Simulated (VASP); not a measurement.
Here is a VASP 6.6.1 calculation.

Contents of INCAR:

```
ALGO = Normal ; EDIFF = 1E-6
ENCUT = 500 ; GGA = PE
GGA_COMPAT = False ; ISIF = 2
ISMEAR = 0 ; ISPIN = 2
LASPH = True ; LCHARG = False
LMAXMIX = 4 ; LORBIT = 11
LREAL = False ; LWAVE = False
MAGMOM = 0 1 ; NBANDS = 18
NELM = 200 ; PREC = Accurate
SIGMA = 0.1
```

The input KPOINTS:

```
k-points
0
Gamma
  6 6 6
```

File POSCAR:

```
PIr
1.0
    0.0000000000      2.6313692604      2.6313692604
    2.6313692604      0.0000000000      2.6313692604
    2.6313692604      2.6313692604      0.0000000000
P Ir
1 1
Direct
    0.2500000000      0.2500000000      0.2500000000
    0.0000000000      0.0000000000      0.0000000000
```

Potentials or basis: VASP PAW PBE potentials, release 64 (P, Ir).

Command:

```bash
$ cat potpaw_PBE.64/P/POTCAR potpaw_PBE.64/Ir/POTCAR > POTCAR
$ mpirun -np 1 vasp_std > vasp.out
```

Problem. What does it give for the pressure?

Solution. 0.1 GPa.

Problem. Predict the band gap on the k mesh.

Solution. Zero (filled and empty bands overlap).

Problem. What does it give for the net moment?

Solution. 0.00 μB per cell.

Caveat: spin-orbit coupling is left out, which moves the levels of the heavy elements.

Run time: the PBE single point behind this (2 atoms in its input) needed 26 s of wall time on one MPI rank of Intel Xeon (Emerald Rapids). The host was shared with other jobs.
